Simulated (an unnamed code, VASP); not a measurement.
**Two plane-wave programs on BP**

```
CELL_PARAMETERS angstrom
0.00000 4.53800 4.53800
4.53800 0.00000 4.53800
4.53800 4.53800 0.00000
ATOMIC_POSITIONS crystal
B 0.00000 0.00000 0.00000
B 0.00000 0.00000 0.50000
B 0.00000 0.50000 0.00000
B 0.00000 0.50000 0.50000
B 0.50000 0.00000 0.00000
B 0.50000 0.00000 0.50000
B 0.50000 0.50000 0.00000
B 0.50000 0.50000 0.50000
P 0.12500 0.12500 0.12500
P 0.12500 0.12500 0.62500
P 0.12500 0.62500 0.12500
P 0.12500 0.62500 0.62500
P 0.62500 0.12500 0.12500
P 0.62500 0.12500 0.62500
P 0.62500 0.62500 0.12500
P 0.62500 0.62500 0.62500
```

Alike in both runs: task single point; functional PBE; k mesh 2 × 2 × 2; occupations gaussian, width 0.05 eV; no spin polarisation.

|  | VASP | unnamed code |
| --- | --- | --- |
| version | VASP 6.6.1 | unnamed code |
| potentials or method | VASP PAW PBE potentials, release 64 (B, P), cutoff 500 eV | plane waves, PAW |
| valence electrons in the cell | 64 | 64 |

The unnamed code gave:

```
gap on the k mesh at the Fermi level (eV) : 1.32
```

Q: Which values does VASP return?

A: gap on the k mesh at the Fermi level (eV): 1.31.

The k mesh is coarse, so the values compare programs but aren't converged.
